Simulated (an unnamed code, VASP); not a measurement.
# Two plane-wave programs on Cu

```
Cu
1.0
    -1.47326    1.47326    1.38198
     1.47326   -1.47326    1.38198
     2.94652    2.94652    0.00000
Cu
2
Direct
  0.03521 0.96479 0.00000
  0.46479 0.53521 0.50000
```

Change from the starting cell: mode 1 frozen in at -0.147 Å and mode 5 at +0.000 Å (largest displacements).

Alike in both runs: task single point; functional PBE; k mesh 20 × 20 × 12; occupations gaussian, width 0.15 eV; no spin polarisation.

|  | VASP | unnamed code |
| --- | --- | --- |
| version | VASP 6.6.1 | unnamed code |
| potentials or method | VASP PAW PBE potentials, release 64 (Cu) | scalar-relativistic, plane waves, PAW |
| plane-wave cutoff (eV) | 520 | 520 |
| valence electrons in the cell | 22 | 38 |

|  | VASP | unnamed code | unnamed code less VASP |
| --- | --- | --- | --- |
| gap on the k mesh at the Fermi level (eV) | none | none | - |
| pressure (GPa) | 1.3 | 0.0 | -1.29 |
| traceless stress, the component that is largest in VASP (GPa) | -0.95 | -0.94 | +0.011 |
| rms of the force components (eV/Å) | 0.027 | 0.027 | +0.0003 |

Atom by atom the forces differ by 0.000 eV/Å (rms over components). A gap of «none» marks a metal or a gap that the smearing closes. VASP's potentials hold 22 valence electrons a cell and the unnamed code's 38, so a difference there can come from the potentials and not from the codes.

Cost of the runs:

|  | VASP | unnamed code |
| --- | --- | --- |
| wall time | not given | 26 s |
| run on | 1 core | 2 threads |
| processor | AMD EPYC 7R13 (Zen 3) | Arm Neoverse N1 |
| launch command | `mpirun -np 1 vasp_std > vasp.out` | `dft run input.yaml --threads 2 --pin off --max-ram 4096MiB --backend cpu --events-out ev --progress --plain --runs-dir out` |

Each run was timed once on a host shared with other jobs, which can slow it. A run may also have computed things that aren't shown. The unnamed code was a development build. These times show the scale of the cost.
